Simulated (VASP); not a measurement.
# Ba3Ti3SiCl2O9 in VASP: a series of runs

Ba3Ti3SiCl2O9 is run at these levels: PBEsol; tasks: single point.

Everything below comes from runs of VASP 6.6.1. Logs are shortened: lines on timing, memory, paths and dates and some standing lists are left out, and cuts for length are marked.

### 1 The cell of the first run

The cell holds a slab with vacuum, 18 atoms: a = 5.654 Å, b = 5.654 Å, c = 20.711 Å, α = 90.00°, β = 90.00°, γ = 120.00°.

### 2 Single point, PBEsol

INCAR

```
SYSTEM = Ba3Ti3SiCl2O9
PREC = Accurate
ENCUT = 520
EDIFF = 1E-7
ISMEAR = -1
SIGMA = 0.05
LREAL = Auto
LASPH = .TRUE.
NELM = 80
ALGO = Normal
ISIF = 2
LWAVE = .FALSE.
LCHARG = .TRUE.
GGA = PS
LELF = .TRUE.
LVHAR = .TRUE.
NBANDS = 84
```

KPOINTS

```
regular mesh
0
G
  2 2 1
  0 0 0
```

POSCAR

```
Ba3Ti3SiCl2O9
1.0
    5.6540340000      0.0000000000      0.0000000000
   -2.8270170000      4.8965370000      0.0000000000
    0.0000000000      0.0000000000     20.7113680000
Ba Ti O Si Cl
3 3 9 1 2
Direct
    0.0000000000      0.0000000000      0.0482826629
    0.6669371106      0.3330312831      0.1521869536
    0.3362988318      0.6632238253      0.2738689207
    0.3333376221      0.6666752442      0.1002106669
    0.0017222787     -0.0021443726      0.2266243350
    0.6736853226      0.3260467551      0.3128909689
    0.4973617069      0.9947234137      0.0530626466
    0.0052660640      0.5026409481      0.0530626466
    0.4973748840      0.5026409481      0.0530626466
    0.1700086631      0.3273538013      0.1789645184
    0.6724661145      0.8293003811      0.1788824379
    0.1663938200      0.8329968711      0.1807220074
    0.8322748641      0.6521752006      0.2914920927
    0.3481839354      0.1680371250      0.2911058313
    0.8323046159      0.1662807817      0.2876343079
    1.0186548443      0.2047773763      0.4732811469
    1.1846832002      0.0131725748      0.5270149224
    0.8596929299      0.3228608300      0.5488000599
```

Potentials or basis: VASP PAW PBE potentials, release 64 (Ba_sv, Ti_sv, O, Si, Cl).

The run is started by

```bash
cat potpaw_PBE.64/Ba_sv/POTCAR potpaw_PBE.64/Ti_sv/POTCAR potpaw_PBE.64/O/POTCAR potpaw_PBE.64/Si/POTCAR potpaw_PBE.64/Cl/POTCAR > POTCAR
mpirun -np 1 vasp_std > vasp.out
```

OUTCAR:

```text
SYSTEM = Ba3Ti3SiCl2O9
   PREC = Accurate
   ENCUT = 520
   EDIFF = 1E-7
   ISMEAR = -1
   LREAL = Auto
   LASPH = .TRUE.
   NELM = 80
   ISIF = 2
   GGA = PS

 ion  position               nearest neighbor table
   1  0.000  0.000  0.048-   8 2.83   9 2.83   7 2.83   7 2.83   9 2.83   8 2.83  11 3.14  10 3.15
                            12 3.19   4 3.44   4 3.44   4 3.44   5 3.69   2 3.91   2 3.91   2 3.91
   2  0.667  0.333  0.152-   7 2.64   8 2.64   9 2.64  11 2.84  10 2.85  12 2.89  12 2.89  10 2.91
                            11 2.92  15 3.24  14 3.27  13 3.28   6 3.33   4 3.44   4 3.44   4 3.44
   3  0.336  0.663  0.274-  12 2.55  10 2.56  11 2.57  15 2.84  13 2.84  14 2.84  15 2.84  14 2.86
                            13 2.86   6 3.34   6 3.34   6 3.40   5 3.40   5 3.40   5 3.42   4 3.60
   4  0.333  0.667  0.100-   7 1.88   9 1.88   8 1.88  11 2.33  10 2.33  12 2.33   2 3.44   2 3.44
                             1 3.44   1 3.44   1 3.44   2 3.44   3 3.60
   5  0.002  0.998  0.227-  12 1.87  11 1.89  10 1.89  15 2.08  14 2.16  13 2.16   3 3.40   3 3.40
                             3 3.42   2 3.60   2 3.60   2 3.62   1 3.69
   6  0.674  0.326  0.313-  15 1.64  14 1.66  13 1.66   2 3.33   3 3.34   3 3.34   3 3.40
   7  0.497  0.995  0.053-   4 1.88   2 2.64   1 2.83   1 2.83
   8  0.005  0.503  0.053-   4 1.88   2 2.64   1 2.83   1 2.83
   9  0.497  0.503  0.053-   4 1.88   2 2.64   1 2.83   1 2.83
  10  0.170  0.327  0.179-   5 1.89   4 2.33   3 2.56   2 2.85   2 2.91   1 3.15
  11  0.672  0.829  0.179-   5 1.89   4 2.33   3 2.57   2 2.84   2 2.92   1 3.14
  12  0.166  0.833  0.181-   5 1.87   4 2.33   3 2.55   2 2.89   2 2.89   1 3.19
  13  0.832  0.652  0.291-   6 1.66   5 2.16   3 2.84   3 2.86   2 3.28
  14  0.348  0.168  0.291-   6 1.66   5 2.16   3 2.84   3 2.86   2 3.27
  15  0.832  0.166  0.288-   6 1.64   5 2.08   3 2.84   3 2.84   2 3.24
  16  0.019  0.205  0.473-  18 2.07  17 2.08
  17  0.185  0.013  0.527-  16 2.08
  18  0.860  0.323  0.549-  16 2.07

  LATTYP: Found a hexagonal cell.
 ALAT       =     5.6540340000
 C/A-ratio  =     3.6631134514

  Lattice vectors:

 A1 = (   5.6540340000,   0.0000000000,   0.0000000000)
 A2 = (  -2.8270170000,   4.8965370000,   0.0000000000)
 A3 = (   0.0000000000,   0.0000000000,  20.7113680000)

Analysis of symmetry for initial positions (statically):
=====================================================================
 Subroutine PRICEL returns:
 Original cell was already a primitive cell.

 Routine SETGRP: Setting up the symmetry group for a
 hexagonal supercell.

 Subroutine GETGRP returns: Found  1 space group operations
 (whereof  1 operations were pure point group operations)
 out of a pool of 24 trial point group operations.

The static configuration has the point symmetry C_1 .

Analysis of symmetry for dynamics (positions and initial velocities):
=====================================================================
 Subroutine PRICEL returns:
[... 134 lines left out ...]
   EFERMI =   0.00;   METHOD = LEGACY
   ISMEAR =    -1;   SIGMA  =   0.05  broadening in eV -4-tet -1-fermi 0-gaus
   EFERMI_NEDOS =   21; number of points for ismear=-14 and -15
   IALGO  =     38    algorithm
   IMIX   =      4    mixing-type and parameters
     AMIX     =   0.40;   BMIX     =  1.00
     AMIX_MAG =   1.60;   BMIX_MAG =  1.00
  volume/ion in A,a.u.               =      31.86       214.97
  Fermi-wavevector in a.u.,A,eV,Ry     =   1.018316  1.924338 14.108791  1.036967
  Thomas-Fermi vector in A             =   2.151766
   LORBIT       =      0    0 simple, 1 ext, 2 COOP (PROOUT), +10 PAW based schemes
   GGA     = PS    functional components
   LHFCALC =     F    Hartree Fock is set to
   AEXX    =    0.0000 exact exchange contribution
   IVDW    =     0    specifies the selected vdW correction
   LEPSILON=     F    determine dielectric tensor
   LRPA    =     F    only Hartree local field effects (RPA)
 non-spin polarized calculation
  energy-cutoff  :      520.00
  volume of cell :      573.40
 maximum number of plane-waves:     15449
   NGX = 21   NGY = 21   NGZ = 77

 number of electron     138.0000011 magnetization

 Free energy of the ion-electron system (eV)
  ---------------------------------------------------
  ext. energy  EPLUGINS =         0.00000000
  ---------------------------------------------------
  free energy    TOTEN  =      -129.72493285 eV

  energy without entropy =     -129.66711328  energy(sigma->0) =     -129.69602306

 E-fermi :  -0.4395     XC(G=0):  -5.8961

 val. band max:       -0.4623977478   @ k =   0.0000   0.0000   0.0000
 cond. band min:      -0.2064102200   @ k =   0.0000   0.5000   0.0000
 fundamental gap:      0.2559875278
 Fermi energy:        -0.4394799576

 k-point     1 :       0.0000    0.0000    0.0000
  band No.  band energies     occupation
      1     -57.6486      2.00000
      2     -57.6334      2.00000
      3     -56.0383      2.00000
      4     -34.5685      2.00000
      5     -34.5185      2.00000
      6     -34.1791      2.00000
[... 325 lines left out ...]
     80       3.1964      0.00000
     81       3.2709      0.00000
 [bands above 81 left out]

------------------------ aborting loop because EDIFF is reached ----------------------------------------

  FORCE on cell =-STRESS in cart. coord.  units (eV):
  Direction    XX          YY          ZZ          XY          YZ          ZX
  --------------------------------------------------------------------------------------
  -------------------------------------------------------------------------------------
  Total       10.9244940     10.5974968     -5.7588813     -0.5233340      1.1741960     -1.7185009
  in kB       30.5249999     29.6113111    -16.0913496     -1.4622894      3.2809146     -4.8018005
  external PRESSURE =      14.6816538 kB  Pullay stress =       0.0000000 kB

 VOLUME and BASIS-vectors are now :
 -----------------------------------------------------------------------------
  energy-cutoff  :      520.00
  volume of cell :      573.40
      direct lattice vectors                 reciprocal lattice vectors
     5.654034000  0.000000000  0.000000000     0.176864872  0.102112983  0.000000000
    -2.827017000  4.896537000  0.000000000     0.000000000  0.204225966  0.000000000
     0.000000000  0.000000000 20.711368000     0.000000000  0.000000000  0.048282663

 POSITION                                       TOTAL-FORCE (eV/Angst)
 -----------------------------------------------------------------------------------
      0.00000      0.00000      1.00000        -0.008224      0.003875     -0.805132
      2.82940      1.63070      3.15200         0.019288     -0.016254     -1.023312
      0.02650      3.24750      5.67220         0.108739     -0.071129     -0.019279
     -0.00000      3.26440      2.07550         0.082568     -0.045395     -3.494020
     -2.81122      4.88604      4.69370         0.095575     -0.054160     -3.491586
      2.88730      1.59650      6.48040        -0.492537      0.267298      5.373318
[... 10 lines left out ...]
      1.00697      0.06450     10.91520         0.040971     -0.080067     -0.272397
      3.94800      1.58090     11.36640        -0.066219      0.015627     -0.049797
 -----------------------------------------------------------------------------------
    total drift:                               -0.012248      0.006000     -0.005370

  FREE ENERGIE OF THE ION-ELECTRON SYSTEM (eV)
  ---------------------------------------------------
  free  energy   TOTEN  =      -129.7249328479 eV

  energy  without entropy=     -129.6671132805  energy(sigma->0) =     -129.69602306
```

stdout:

```text
POSCAR found type information on POSCAR BaTiO SiCl
 POSCAR found :  5 types and      18 ions
 scaLAPACK will be used
 -----------------------------------------------------------------------------
|                                                                             |
|                                                                             |
|     You enforced a specific xc type in the INCAR file but a different       |
|     I HOPE YOU KNOW WHAT YOU ARE DOING!                                     |
|                                                                             |
 -----------------------------------------------------------------------------

 LDA part: xc-table for (Slater+PW92), standard interpolation
 POSCAR, INCAR and KPOINTS ok, starting setup
 FFT: planning ... GRIDC
 FFT: planning ... GRID_SOFT
 FFT: planning ... GRID
 WAVECAR not read
 entering main loop
```

It took 17 min on 1 thread of Oxide Virtual Turin-like, shared host; peak memory 0.65 GiB.

What came out:

- Free energy: -129.7249 eV
- Largest force: 5.402 eV/Å
- Band gap on the k mesh: zero (filled and empty bands overlap)

Forces on the atoms (eV/Å):
```
Ba  -0.008  0.004 -0.805
Ba   0.019 -0.016 -1.023
Ba   0.109 -0.071 -0.019
Ti   0.083 -0.045 -3.494
Ti   0.096 -0.054 -3.492
Ti  -0.493  0.267  5.373
O   -0.005 -1.589  2.031
O    1.373  0.797  2.028
O   -1.364  0.785  1.969
O   -0.086 -0.852  0.424
O    0.680  0.498  0.431
O   -0.495  0.289  0.172
O   -0.055  4.041 -1.026
O   -3.511 -1.970 -1.051
O    3.764 -2.195 -1.265
Si  -0.079  0.177  0.069
Cl   0.041 -0.080 -0.272
Cl  -0.066  0.016 -0.050
```

Caveat: the k points lie up to 0.64 Å⁻¹ apart; there is no dipole correction, which matters where the two faces differ; the PAW data sets were made with another functional, which shifts forces and pressure a little; spin-orbit coupling is left out, which moves the levels of the heavy elements; semilocal functionals often make such compounds metallic where correlation or magnetic order opens a gap, which also shifts bond lengths.

### 3 Single point, PBEsol

INCAR

```
SYSTEM = Ba3Ti3SiCl2O9
ALGO = Normal ; EDIFF = 1E-6
ENCUT = 520 ; GGA = PS
ISIF = 2 ; ISMEAR = -1
LASPH = .TRUE. ; LCHARG = .FALSE.
LREAL = Auto ; LWAVE = .FALSE.
NBANDS = 84 ; NELM = 100
PREC = Accurate ; SIGMA = 0.05
```

KPOINTS

```
k-points
0
G
  2 2 1
  0 0 0
```

POSCAR

```
Ba3Ti3SiCl2O9
1.0
    5.6540340000      0.0000000000      0.0000000000
   -2.8270170000      4.8965370000      0.0000000000
    0.0000000000      0.0000000000     20.7113680000
Ba Ti O Si Cl
3 3 9 1 2
Direct
    0.0000000000      0.0000000000      0.0482826629
    0.6627732582      0.3310707139      0.1330863321
    0.3433443259      0.6728224457      0.2651876979
    0.3333376221      0.6666752442      0.1002106669
    0.0058557037     -0.0199120317      0.1983306945
    0.6838761457      0.3444475146      0.3102692203
    0.4973617069      0.9947234137      0.0530626466
    0.0052660640      0.5026409481      0.0530626466
    0.4973748840      0.5026409481      0.0530626466
    0.1318196569      0.2911241149      0.1672125183
    0.6566610034      0.8103890566      0.1792831840
    0.1393757635      0.8111855379      0.1653729488
    0.8953436015      0.7002091478      0.2856595470
    0.3842772114      0.1641364091      0.2549131472
    0.9028178698      0.1992428527      0.3320205599
    1.0962551725      0.3505334484      0.3897762813
    1.3623973940      0.1300102501      0.4037782536
    1.0304745051      0.2589789478      0.4890454363
```

Potentials or basis: VASP PAW PBE potentials, release 64 (Ba_sv, Ti_sv, O, Si, Cl).

The run is started by

```bash
cat potpaw_PBE.64/Ba_sv/POTCAR potpaw_PBE.64/Ti_sv/POTCAR potpaw_PBE.64/O/POTCAR potpaw_PBE.64/Si/POTCAR potpaw_PBE.64/Cl/POTCAR > POTCAR
mpirun -np 1 vasp_std > vasp.out
```

OUTCAR:

```text
SYSTEM = Ba3Ti3SiCl2O9
   EDIFF = 1E-6
   ENCUT = 520
   GGA = PS
   ISIF = 2
   ISMEAR = -1
   LASPH = .TRUE.
   LREAL = Auto
   NELM = 100
   PREC = Accurate

 ion  position               nearest neighbor table
   1  0.000  0.000  0.048-   8 2.83   9 2.83   7 2.83   7 2.83   9 2.83   8 2.83  10 2.85  12 2.91
                             5 3.11  11 3.19   4 3.44   4 3.44   4 3.44   2 3.69   2 3.71   2 3.72
   2  0.663  0.331  0.133-   7 2.34   9 2.34   8 2.36  12 2.79  10 2.86  14 2.87  11 2.89  10 2.98
                            12 3.02  11 3.08   4 3.32   4 3.33   4 3.35   5 3.45   5 3.49   5 3.66
   3  0.343  0.673  0.265-  11 2.35  13 2.65  12 2.67  14 2.68  10 2.76  15 2.94  14 3.01  16 3.06
                            13 3.08   6 3.36   6 3.41   4 3.42   6 3.42   5 3.45   5 3.53   5 3.66
   4  0.333  0.667  0.100-   7 1.88   9 1.88   8 1.88  12 2.14  11 2.28  10 2.31   2 3.32   2 3.33
                             2 3.35   3 3.42   1 3.44   1 3.44   1 3.44
   5  0.006  0.980  0.198-  12 1.63  10 1.66  11 1.75  14 2.19  13 2.28   1 3.11   3 3.45   2 3.45
                             2 3.49   3 3.53   2 3.66   3 3.66
   6  0.684  0.344  0.310-  13 1.82  15 1.85  14 1.87  17 2.51  16 2.84   3 3.36   3 3.41   3 3.42
                             2 3.67
[... 219 lines left out ...]
      4     -35.7200      2.00000
      5     -35.5582      2.00000
      6     -35.4589      2.00000
[... 325 lines left out ...]
     80       2.7110      0.00000
     81       2.8985      0.00000
 [bands above 81 left out]

------------------------ aborting loop because EDIFF is reached ----------------------------------------

  FORCE on cell =-STRESS in cart. coord.  units (eV):
  Direction    XX          YY          ZZ          XY          YZ          ZX
  --------------------------------------------------------------------------------------
  -------------------------------------------------------------------------------------
  Total       17.2359679     15.8571410     15.4191065     -2.9031106      1.4453214     -4.4637541
  in kB       48.1603926     44.3077023     43.0837552     -8.1118127      4.0384878    -12.4725312
  external PRESSURE =      45.1839500 kB  Pullay stress =       0.0000000 kB

 VOLUME and BASIS-vectors are now :
 -----------------------------------------------------------------------------
  energy-cutoff  :      520.00
  volume of cell :      573.40
      direct lattice vectors                 reciprocal lattice vectors
     5.654034000  0.000000000  0.000000000     0.176864872  0.102112983  0.000000000
    -2.827017000  4.896537000  0.000000000     0.000000000  0.204225966  0.000000000
     0.000000000  0.000000000 20.711368000     0.000000000  0.000000000  0.048282663

 POSITION                                       TOTAL-FORCE (eV/Angst)
 -----------------------------------------------------------------------------------
      0.00000      0.00000      1.00000        -0.044885      0.026168     -2.408757
      2.81140      1.62110      2.75640         0.056658     -0.120111      2.152655
      0.03920      3.29450      5.49240        -0.124405     -0.071145      0.661905
     -0.00000      3.26440      2.07550        -0.186062     -0.260875     -5.232078
     -2.73762      4.79904      4.10770        -0.839684     -0.754395      7.017972
      2.89290      1.68660      6.42610        -3.197921      0.593444     -0.773913
[... 10 lines left out ...]
      1.68147      0.63660      8.36280         0.810292      0.490288     -1.012541
     -0.55983      1.26810     10.12880        -0.889501     -0.346864     -0.033739
 -----------------------------------------------------------------------------------
    total drift:                               -0.008735     -0.024884      0.003930

  FREE ENERGIE OF THE ION-ELECTRON SYSTEM (eV)
  ---------------------------------------------------
  free  energy   TOTEN  =      -129.2002562174 eV

  energy  without entropy=     -129.1943306142  energy(sigma->0) =     -129.19729342
```

Wall time 14 min (1 thread of Oxide Virtual Turin-like, shared host); peak memory 0.64 GiB.

What came out:

```
Free energy            : -129.2003 eV
Largest force          : 7.108 eV/Å
Band gap on the k mesh : 0.45 eV (least direct gap 0.47 eV)
```

Forces on the atoms (eV/Å):
```
Ba  -0.045  0.026 -2.409
Ba   0.057 -0.120  2.153
Ba  -0.124 -0.071  0.662
Ti  -0.186 -0.261 -5.232
Ti  -0.840 -0.754  7.018
Ti  -3.198  0.593 -0.774
O    0.110 -2.571  1.090
O    2.269  1.245  0.916
O   -1.971  1.199  1.076
O   -0.612  4.371 -1.937
O   -1.412 -0.423 -2.028
O    3.838 -2.497 -3.016
O   -0.886 -2.206  0.367
O    1.884  1.732  2.092
O   -1.792 -3.062 -3.107
Si   2.986  2.656  4.176
Cl   0.810  0.490 -1.013
Cl  -0.890 -0.347 -0.034
```

Levels at points of the mesh, in eV from the valence-band top:
| k point | band 67 | band 68 | band 69 | band 70 | band 71 | band 72 |
| --- | --- | --- | --- | --- | --- | --- |
| (0.00, 0.00, 0.00) | -0.28 | -0.28 | -0.09 | 0.61 | 0.88 | 1.33 |
| (0.50, 0.00, 0.00) | -0.57 | -0.24 | 0.00 | 0.53 | 0.99 | 1.29 |
| (0.00, 0.50, 0.00) | -0.27 | -0.23 | -0.01 | 0.65 | 0.83 | 1.38 |
| (0.50, 0.50, 0.00) | -0.28 | -0.20 | -0.01 | 0.45 | 0.97 | 1.51 |

Caveat: the k points lie up to 0.64 Å⁻¹ apart; there is no dipole correction, which matters where the two faces differ; the PAW data sets were made with another functional, which shifts forces and pressure a little; spin-orbit coupling is left out, which moves the levels of the heavy elements.

(Continued in part 2 of 2.)

The gap in the log of VASP goes by the Fermi energy; the results here count the filled bands.